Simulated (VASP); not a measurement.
Set up this calculation in VASP 6.6.1, as the native input.

| Property | Result |
| --- | --- |
| Task | single point |
| Functional | PBE |
| Potentials or basis | VASP PAW PBE potentials, release 64 (Y_sv, Rh_pv) |
| Cutoff | 400 eV |
| k mesh | 2 × 2 × 2 |
| Occupations | fermi-dirac, width 0.1 eV |
| Spin | no spin polarisation |
| Dipole correction | no |
| Further INCAR settings | ALGO = Normal; EDIFF = 1e-06; NBANDS = 112 |

The structure of Y7Rh8 (a cell with a defect) lies in POSCAR:

```
Y7Rh8
1.0
    6.8464300000      0.0000000000      0.0000000000
    0.0000000000      6.8464300000      0.0000000000
    0.0000000000      0.0000000000      6.8464300000
Y Rh
7 8
Direct
    0.2513286487      0.2504090453      0.2485339075
    0.2516016376      0.2507741991      0.7486754411
    0.2521826704      0.7504419091      0.2498101930
    0.7504443922      0.7506883149      0.7490394264
    0.7516575792      0.2509066769      0.2497944184
    0.7515424827      0.2507286279      0.7499676474
    0.7523732807      0.7509502032      0.2491730727
   -0.0009568490      0.0028625137      0.0013326653
   -0.0008620551      0.0033284500      0.4970473663
   -0.0008012935      0.4983294943      0.0014769741
   -0.0011978506      0.4980738867      0.4970485348
    0.5045537601      0.0033708079      0.0024994048
    0.5044122265      0.0037143446      0.4965941374
    0.5041674274      0.4983300786      0.0021732494
    0.5041011155      0.4977807412      0.4960282950
```

The input as run:

INCAR

```
SYSTEM = Y7Rh8
PREC     = Accurate       ! precision mode
ENCUT    = 400            ! plane-wave cutoff, eV
EDIFF    = 1E-6           ! SCF threshold, eV
ISMEAR   = -1             ! smearing method
SIGMA    = 0.1            ! smearing width, eV
LREAL    = .False.        ! projectors in reciprocal space
LASPH    = .True.         ! aspherical terms in the spheres
NELM     = 120            ! most SCF steps
ALGO     = Normal         ! electronic algorithm
ISIF     = 2              ! what is computed and relaxed
LWAVE    = .False.        ! write WAVECAR
LCHARG   = .False.        ! write CHGCAR
GGA      = PE             ! functional
NBANDS   = 112            ! bands
GGA_COMPAT= .False.
```

KPOINTS

```
Automatic mesh
0
Gamma
  2 2 2
  0 0 0
```

Potentials or basis: VASP PAW PBE potentials, release 64 (Y_sv, Rh_pv).

Launch:

```sh
$ cat potpaw_PBE.64/Y_sv/POTCAR potpaw_PBE.64/Rh_pv/POTCAR > POTCAR
$ mpirun -np 1 vasp_std > vasp.out
```

Results of the run:

| Property | Result |
| --- | --- |
| Pressure | -2.4 GPa |
| Largest force | 0.012 eV/Å |
| Band gap on the k mesh | zero (an odd number of electrons rules out a gap without spin polarisation) |

Caveat: the k points lie up to 0.46 Å⁻¹ apart, too coarse for converged energies and pressures of a metal.

Wall time 5.5 min on 1 thread of Intel(R) Xeon(R) Platinum 8375C CPU @ 2.90GHz (Ice Lake), on a shared host, peak memory 0.38 GiB.
